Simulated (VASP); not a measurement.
Input of a VASP 6.6.1 run:

Contents of INCAR:

```
PREC = Accurate
ENCUT = 700
EDIFF = 1E-6
ISMEAR = 0
SIGMA = 0.15
LREAL = F
LASPH = T
NELM = 120
ALGO = Normal
ISIF = 2
LWAVE = F
LCHARG = T
GGA = PS
LELF = T
LVHAR = T
NBANDS = 48
GGA_COMPAT = F
```

The input KPOINTS:

```
regular mesh
0
Gamma
  8 8 14
```

The input POSCAR:

```
Ni3O4
1.0
    2.8365053875     -3.8061089693      0.0000000000
    2.8365053875      3.8061089693      0.0000000000
    0.0000000000      0.0000000000      2.9326825337
Ni O
3 4
Direct
    0.5000000000      0.0000000000      0.5000000000
    0.0000000000      0.5000000000      0.5000000000
    0.0000000000      0.0000000000      0.0000000000
    0.7878888826      0.7878888826      0.5000000000
    0.2121111174      0.2121111174      0.5000000000
    0.2371644473      0.7628355527      0.0000000000
    0.7628355527      0.2371644473      0.0000000000
```

Potentials or basis: VASP PAW PBE potentials, release 64 (Ni_sv_GW, O).

Launch:

```console
$ cat potpaw_PBE.64/Ni_sv_GW/POTCAR potpaw_PBE.64/O/POTCAR > POTCAR
$ mpirun -np 1 vasp_std > vasp.out
```

What does it give for the largest force?

0.727 eV/Å.

What does it give for the band gap on the k mesh?

Zero (bands 39 and 40 overlap by 0.38 eV).

Predict the pressure.

7.1 GPa.

Forces in eV/Å, atoms in the order of the input:
```
Ni   0.000  0.000  0.000
Ni   0.000  0.000  0.000
Ni   0.000  0.000  0.000
O   -0.323  0.000  0.000
O    0.323  0.000  0.000
O    0.000 -0.727  0.000
O    0.000  0.727  0.000
```

Caveat: the cell differs from its parent crystal (strain -0.030 along x and y, +0.030 along z); the stress differs along the axes, from 1 to 13 GPa; the PAW data sets were made with another functional, which shifts forces and pressure a little; the run has no spin polarisation; semilocal functionals often make such compounds metallic where correlation or magnetic order opens a gap, which also shifts bond lengths. Spin polarisation is off, so any magnetic state and its effect on volume and gap are missing.

Cost: the PBEsol single point behind this (7 atoms in its input) took 9.2 min on one MPI rank of Intel Xeon 6975P-C (Granite Rapids). The host was shared, so the time is rough.
